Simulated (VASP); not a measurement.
**W: relaxation of cell and atoms with PBE**

W:

```xyz
1
Lattice="0.0000 1.9722 1.9722 1.9722 0.0000 1.9722 1.9722 1.9722 0.0000" Properties=species:S:1:pos:R:3 pbc="T T T"
W     0.0000    0.0000    0.0000
```

This isn't the form of W at room conditions, which is bcc.

```
Program                : VASP 6.6.1
Task                   : relaxation of cell and atoms
Functional             : PBE
Potentials or basis    : VASP PAW PBE potentials, release 64 (W_sv)
Cutoff                 : 500 eV
k mesh                 : 16 × 16 × 16
Occupations            : fermi-dirac, width 0.05 eV
Spin                   : no spin polarisation
Dipole correction      : no
Further INCAR settings : ALGO = Normal; EDIFF = 1e-07; IBRION = 2; EDIFFG = -0.005; NSW = 100; ISIF = 3
```

```
Relaxed volume                        : 16.47 Å³/atom
Relaxed cell                          : a = 2.856 Å, b = 2.856 Å, c = 2.856 Å, α = 60.00°, β = 60.00°, γ = 60.00°
Space group after relaxing (to 0.1 Å) : Fm-3m (No. 225)
Pressure after relaxing               : 0.0 GPa
Band gap on the k mesh                : zero (bands 7 and 8 overlap by 3.58 eV)
```

Final structure:
```cif
data_structure
_symmetry_space_group_name_H-M 'P 1'
_symmetry_Int_Tables_number 1
_cell_length_a 2.8558
_cell_length_b 2.8558
_cell_length_c 2.8558
_cell_angle_alpha 60.000
_cell_angle_beta 60.000
_cell_angle_gamma 60.000
_cell_volume 16.47
loop_
_atom_site_label
_atom_site_type_symbol
_atom_site_fract_x
_atom_site_fract_y
_atom_site_fract_z
_atom_site_occupancy
W1 W 0.00000 0.00000 0.00000 1
```

Levels at points of the mesh, in eV from the Fermi level:
| k point | band 5 | band 6 | band 7 | band 8 | band 9 | band 10 |
| --- | --- | --- | --- | --- | --- | --- |
| (0.00, 0.00, 0.00) | -8.98 | -0.56 | -0.56 | -0.56 | 2.55 | 2.55 |
| (0.50, 0.00, 0.00) | -5.59 | -0.78 | -0.78 | 0.61 | 5.01 | 5.01 |
| (0.50, 0.50, 0.00) | -5.47 | -4.50 | 3.02 | 4.98 | 5.74 | 5.74 |

Run time: 2.5 min on 1 thread of Intel Xeon 8481C, with other jobs on the host, peak memory 0.15 GiB.

Caveat: spin-orbit coupling is left out, which moves the levels of the heavy elements.
